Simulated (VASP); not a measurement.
Write the native input for VASP 6.6.1 that does the following.

```yaml
Task: single point
Functional: PBE
Potentials_or_basis: VASP PAW PBE potentials, release 64 (La, N, Al)
Cutoff: 520 eV
k_mesh: 8 × 8 × 8
Occupations: fermi-dirac, width 0.02 eV
Spin: no spin polarisation
Dipole_correction: no
Further_INCAR_settings: ALGO = Normal; EDIFF = 1e-06; NBANDS = 25
```

The structure of LaAl2N3 lies in POSCAR:

```
LaAl2N3
1.0
   -1.7378994338      1.7378994338      6.4369976281
    1.7378994338     -1.7378994338      6.4369976281
    1.7378994338      1.7378994338     -6.4369976281
La N Al
1 3 2
Direct
    0.0000000000      0.0000000000      0.0000000000
    0.8164603309      0.8164603309      0.0000000000
    0.1835396691      0.1835396691      0.0000000000
    0.5000000000      0.5000000000      0.0000000000
    0.3283974154      0.3283974154      0.0000000000
    0.6716025846      0.6716025846      0.0000000000
```

These files were run (other wordings do the same):

INCAR

```
SYSTEM = LaAl2N3
PREC = Accurate ; ENCUT = 520
EDIFF = 1E-6 ; ISMEAR = -1
SIGMA = 0.02 ; LREAL = .False.
LASPH = .True. ; NELM = 60
ALGO = Normal ; ISIF = 2
LWAVE = .False. ; LCHARG = .False.
GGA = PE ; NBANDS = 25
```

KPOINTS

```
Automatic mesh
0
Gamma
  8 8 8
  0 0 0
```

Potentials or basis: VASP PAW PBE potentials, release 64 (La, N, Al).

Command:

```sh
$ cat potpaw_PBE.64/La/POTCAR potpaw_PBE.64/N/POTCAR potpaw_PBE.64/Al/POTCAR > POTCAR
$ mpirun -np 1 vasp_std > vasp.out
```

It gave:

| Property | Result |
| --- | --- |
| Pressure | -0.2 GPa |
| Largest force | 0.021 eV/Å |
| Band gap on the k mesh | 0.16 eV (least direct gap 0.87 eV) |

Caveat: semilocal functionals underestimate gaps, and a narrow one can read as zero; spin-orbit coupling is left out, which moves the levels of the heavy elements.

Wall time 6.4 min on 1 thread of Intel(R) Xeon(R) 6975P-C (Granite Rapids), on a shared host, peak memory 0.47 GiB.
